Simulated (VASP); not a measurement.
Wanted: the native input for a VASP 6.6.1 run.

| Quantity | Value |
| --- | --- |
| Task | single point |
| Functional | PBE |
| Potentials or basis | VASP PAW PBE potentials, release 64 (Na_pv) |
| Cutoff | 520 eV |
| k mesh | 10 × 10 × 10 |
| Occupations | fermi-dirac, width 0.03 eV |
| Spin | no spin polarisation |
| Dipole correction | no |
| Further INCAR settings | ALGO = Normal; EDIFF = 1e-07; NBANDS = 14 |

The structure of Na lies in POSCAR:

```
Na
1.0
    0.0000000000      3.7619554434      3.7619554434
    3.7619554434      0.0000000000      3.7619554434
    3.7619554434      3.7619554434      0.0000000000
Na
2
Direct
    0.0000000000      0.0000000000      0.0000000000
    0.2500000000      0.2500000000      0.2500000000
```

This isn't the form of Na at room conditions, which is bcc.

The input as run:

INCAR

```
PREC = Accurate ; ENCUT = 520
EDIFF = 1E-7 ; ISMEAR = -1
SIGMA = 0.03 ; LREAL = F
LASPH = T ; NELM = 100
ALGO = Normal ; ISIF = 2
LWAVE = F ; LCHARG = F
GGA = PE ; NBANDS = 14
```

KPOINTS

```
Automatic mesh
0
Gamma
  10 10 10
```

Potentials or basis: VASP PAW PBE potentials, release 64 (Na_pv).

Command:

```console
$ cat potpaw_PBE.64/Na_pv/POTCAR > POTCAR
$ mpirun -np 1 vasp_std > vasp.out
```

Results of the run:

| Item | Value |
| --- | --- |
| Pressure | 0.1 GPa |
| Band gap on the k mesh | zero (bands 7 and 8 overlap by 0.68 eV) |

Wall time 41 s on 1 thread of Intel Xeon 8481C, on a shared host, peak memory 0.25 GiB.
